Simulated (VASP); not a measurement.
A run of VASP 6.6.1 is set up as follows.

File INCAR:

```
SYSTEM = Li4ZrO3
PREC     = Accurate       ! precision mode
ENCUT    = 750            ! plane-wave cutoff, eV
EDIFF    = 1E-6           ! SCF threshold, eV
ISMEAR   = 0              ! smearing method
SIGMA    = 0.15           ! smearing width, eV
LREAL    = .FALSE.        ! projectors in reciprocal space
LASPH    = .TRUE.         ! aspherical terms in the spheres
NELM     = 120            ! most SCF steps
ALGO     = Normal         ! electronic algorithm
ISIF     = 2              ! what is computed and relaxed
LWAVE    = .FALSE.        ! write WAVECAR
LCHARG   = .TRUE.         ! write CHGCAR
GGA      = PE             ! functional
LELF     = .TRUE.         ! ELF
LVHAR    = .TRUE.       
NBANDS   = 31             ! bands
GGA_COMPAT= .FALSE.
```

File KPOINTS:

```
Automatic mesh
0
G
  3 3 3
  0 0 0
```

The input POSCAR:

```
Li4ZrO3
1.0
    4.4230999909      0.0000000000      0.0000000000
    0.0000000000      4.4230999909      0.0000000000
    0.0000000000      0.0000000000      4.4230999909
Li Zr O
4 1 3
Direct
    0.0000000000      0.5000000000      0.5000000000
    0.5000000000      0.0000000000      0.5000000000
    0.5000000000      0.5000000000      0.0000000000
    0.5000000000      0.5000000000      0.5000000000
    0.0000000000      0.0000000000      0.0000000000
    0.5000000000      0.0000000000      0.0000000000
    0.0000000000      0.5000000000      0.0000000000
    0.0000000000      0.0000000000      0.5000000000
```

Potentials or basis: VASP PAW PBE potentials, release 64 (Li_sv, Zr_sv, O).

The run is started by

```console
$ cat potpaw_PBE.64/Li_sv/POTCAR potpaw_PBE.64/Zr_sv/POTCAR potpaw_PBE.64/O/POTCAR > POTCAR
$ mpirun -np 1 vasp_std > vasp.out
```

Problem. Estimate the band gap on the k mesh.

Solution. Zero (bands 21 and 22 overlap by 0.16 eV).

Problem. Predict the pressure.

Solution. -0.6 GPa.

Caveat: the k points lie up to 0.47 Å⁻¹ apart.

The PBE single point behind this (8 atoms in its input) took 51 s of wall time on one MPI rank of Intel Xeon (Emerald Rapids). The host was shared with other jobs, which can slow a run.
